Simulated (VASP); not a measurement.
Write the native input for VASP 6.6.1 that does the following.

| Quantity | Value |
| --- | --- |
| Task | single point |
| Functional | PBE |
| Potentials or basis | VASP PAW PBE potentials, release 64 (Sn_d, Ge_d) |
| Cutoff | 500 eV |
| k mesh | 6 × 6 × 3 |
| Occupations | gaussian, width 0.2 eV |
| Spin | no spin polarisation |
| Dipole correction | no |
| Further INCAR settings | ALGO = Normal; EDIFF = 1e-06; NBANDS = 28 |

The structure of Sn2Ge lies in POSCAR:

```
Sn2Ge
1.0
    4.0292958302      0.0000000030      0.0000000000
   -2.0146479176      3.4894725468      0.0000000000
    0.0000000000      0.0000000000      6.6022217078
Sn Ge
2 1
Direct
    0.6666666667      0.3333333333      0.7520509504
    0.6666666667      0.3333333333      0.2479490496
    0.0000000000      0.0000000000      0.0000000000
```

The cell was generated, and may not be a known phase.

These files were run (other wordings do the same):

INCAR

```
ALGO = Normal
EDIFF = 1E-6
ENCUT = 500
GGA = PE
GGA_COMPAT = F
ISIF = 2
ISMEAR = 0
LASPH = T
LCHARG = F
LREAL = F
LWAVE = F
NBANDS = 28
NELM = 120
PREC = Accurate
SIGMA = 0.2
```

KPOINTS

```
k-points
0
Gamma
  6 6 3
```

Potentials or basis: VASP PAW PBE potentials, release 64 (Sn_d, Ge_d).

The run is started by

```console
$ cat potpaw_PBE.64/Sn_d/POTCAR potpaw_PBE.64/Ge_d/POTCAR > POTCAR
$ mpirun -np 1 vasp_std > vasp.out
```

Results of the run:

```json
{"Pressure": "0.4 GPa", "Largest force": "0.060 eV/Å", "Band gap on the k mesh": "zero (bands 21 and 22 overlap by 1.87 eV)"}
```

Caveat: spin-orbit coupling is left out, which moves the levels of the heavy elements.

Run time: 46 s on 1 thread of Intel Xeon 8481C, on a shared host, peak memory 0.2 GiB.
